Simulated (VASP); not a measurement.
Write the native input for VASP 6.6.1 that does the following.

```yaml
Task: single point
Functional: PBE
Potentials_or_basis: VASP PAW PBE potentials, release 64 (Mo_sv, Se)
Cutoff: 520 eV
k_mesh: 12 × 12 × 12
Occupations: gaussian, width 0.1 eV
Spin: collinear spin
Starting_moments: "[0.31, -0.01] μB"
Fixed_moment: 0.38 μB
Dipole_correction: no
Further_INCAR_settings: ALGO = Normal; EDIFF = 1e-06; NBANDS = 21
```

The structure of MoSe lies in POSCAR:

```
MoSe
1.0
    0.0000000000      2.8392909712      2.8392909712
    2.8392909712      0.0000000000      2.8392909712
    2.8392909712      2.8392909712      0.0000000000
Mo Se
1 1
Direct
    0.0000000000      0.0000000000      0.0000000000
    0.2500000000      0.2500000000      0.2500000000
```

These files were run (other wordings do the same):

INCAR

```
  ALGO = Normal
  EDIFF = 1E-6
  ENCUT = 520
  GGA = PE
  ISIF = 2
  ISMEAR = 0
  ISPIN = 2
  LASPH = T
  LCHARG = F
  LMAXMIX = 4
  LORBIT = 11
  LREAL = F
  LWAVE = F
  MAGMOM = 0.31 -0.01
  NBANDS = 21
  NELM = 150
  NUPDOWN = 0.38
  PREC = Accurate
  SIGMA = 0.1
```

KPOINTS

```
k-points
0
Gamma
  12 12 12
```

Potentials or basis: VASP PAW PBE potentials, release 64 (Mo_sv, Se).

The run is started by

```bash
$ cat potpaw_PBE.64/Mo_sv/POTCAR potpaw_PBE.64/Se/POTCAR > POTCAR
$ mpirun -np 1 vasp_std > vasp.out
```

Results of the run:

- Pressure: -1.3 GPa
- Net moment: 0.38 μB per cell
- Site moments: Mo +0.35; Se -0.01 μB
- Valence electrons inside the program's atomic spheres: Mo 12.45; Se 3.96

Caveat: the total moment is fixed, so each spin has its own Fermi level and the state may be an excited one.

It took 2.1 min on 1 thread of Intel(R) Xeon(R) Platinum 8488C (Sapphire Rapids), on a shared host, peak memory 0.25 GiB.
